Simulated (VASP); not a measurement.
Input of a VASP 6.6.1 run:

The input INCAR:

```
  PREC = Accurate
  ENCUT = 600
  EDIFF = 1E-8
  ISMEAR = 0
  SIGMA = 0.01
  LREAL = F
  LASPH = T
  NELM = 120
  ALGO = Normal
  ISIF = 3
  LWAVE = F
  LCHARG = T
  GGA = PS
  IVDW = 12
  NBANDS = 11
  IBRION = 6
  NFREE = 2
  POTIM = 0.015
  NSW = 1
  GGA_COMPAT = F
```

File KPOINTS:

```
Automatic mesh
0
Gamma
  5 5 5
```

Contents of POSCAR:

```
MgSe
1.0
    0.0000000000      2.7255000000      2.7255000000
    2.7255000000      0.0000000000      2.7255000000
    2.7255000000      2.7255000000      0.0000000000
Se Mg
1 1
Direct
    0.5000000000      0.5000000000      0.5000000000
    0.0000000000      0.0000000000      0.0000000000
```

Potentials or basis: VASP PAW PBE potentials, release 64 (Se, Mg).

The run is started by

```sh
$ cat potpaw_PBE.64/Se/POTCAR potpaw_PBE.64/Mg/POTCAR > POTCAR
$ mpirun -np 1 vasp_std > vasp.out
```

Problem. Predict the elastic constants C11, C12, C44.

Solution. 121, 29, 44 GPa.

Problem. Predict the Voigt bulk modulus.

Solution. 60 GPa.

Problem. Estimate the highest phonon frequency at Γ, LO-TO splitting left out.

Solution. 188 cm⁻¹.

Phonon frequencies in cm⁻¹ (negative: imaginary):
| q point | frequencies |
| --- | --- |
| (0.000, 0.000, 0.000) | 0 0 0 188 188 188 |

On the elastic constants: the cell is under a tension of 2.6 GPa (a pressure of −2.6 GPa), the mean of the first three numbers on OUTCAR's first "in kB" line. With IBRION = 6, VASP's tables follow a convention in which the nine constants of the upper-left block (C11, C12, …, C33) lack the cell's pressure, while stability, moduli and sound speeds follow from the slopes of stress against strain, which include it. So 2.6 GPa was taken from those nine, and the others, such as C44, are unchanged. That makes C11 121 GPa in place of 124, and the Voigt bulk modulus 60 GPa in place of 63.

Caveat: the k points lie up to 0.40 Å⁻¹ apart; the cell is under stress, which shifts elastic constants; three body term missing; the PAW data sets were made with another functional, which shifts forces and pressure a little.

Timing: the PBEsol+D3(BJ) elastic-constant run behind this (2 atoms in its input) took 93 s of wall time on one MPI rank of AMD EPYC 9R45 (Zen 5). The host was shared with other jobs, which can slow a run.
